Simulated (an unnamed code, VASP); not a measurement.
## W3O: VASP beside the unnamed code

```
CELL_PARAMETERS angstrom
4.90382 0.00000 0.00000
0.00000 4.90382 0.00000
0.00000 0.00000 4.97629
ATOMIC_POSITIONS crystal
W 0.50000 0.75000 0.00000
W 0.00000 0.50000 0.75000
W 0.25000 0.00000 0.50000
W 0.50000 0.25000 0.00000
W 0.00000 0.50000 0.25000
W 0.75000 0.00000 0.50000
O 0.50000 0.50000 0.50000
O 0.00000 0.00000 0.00000
```

Change from the starting cell: strain +0.015 along x and y, +0.030 along z.

Alike in both runs: task single point; functional PBEsol; k mesh 8 × 8 × 8; occupations gaussian, width 0.15 eV; no spin polarisation.

|  | VASP | unnamed code |
| --- | --- | --- |
| version | VASP 6.6.1 | unnamed code |
| potentials or method | VASP PAW PBE potentials, release 64 (W_sv, O) | scalar-relativistic, plane waves, PAW |
| plane-wave cutoff (eV) | 520 | 420 |
| valence electrons in the cell | 96 | 96 |

```csv
,VASP,unnamed code,unnamed code less VASP
gap on the k mesh at the Fermi level (eV),none,none,-
pressure (GPa),-13.2,-13.8,-0.68
"traceless stress, the component that is largest in VASP (GPa)",-0.64,-0.53,+0.106
rms of the force components (eV/Å),0.057,0.056,-0.0002
```

VASP's potentials were made for PBE, not for PBEsol. Atom by atom the forces differ by 0.000 eV/Å (rms over components). A gap of «none» marks a metal or a gap that the smearing closes. With one functional, cell and mesh, what is left measures potentials, basis and numerics.

Spin-orbit coupling is off throughout.

Cost of the runs:

- unnamed code: 15 s of wall time on 2 threads of an Intel Xeon at 2.7 GHz, started by `dft run input.yaml --threads 2 --pin off --max-ram 5120MiB --backend cpu --events-out ev --progress --plain --runs-dir out`.

Each run was timed once on a host shared with other jobs, which can slow it. A time includes anything else that the run computed. The unnamed code was a development build. These times show the scale of the cost.
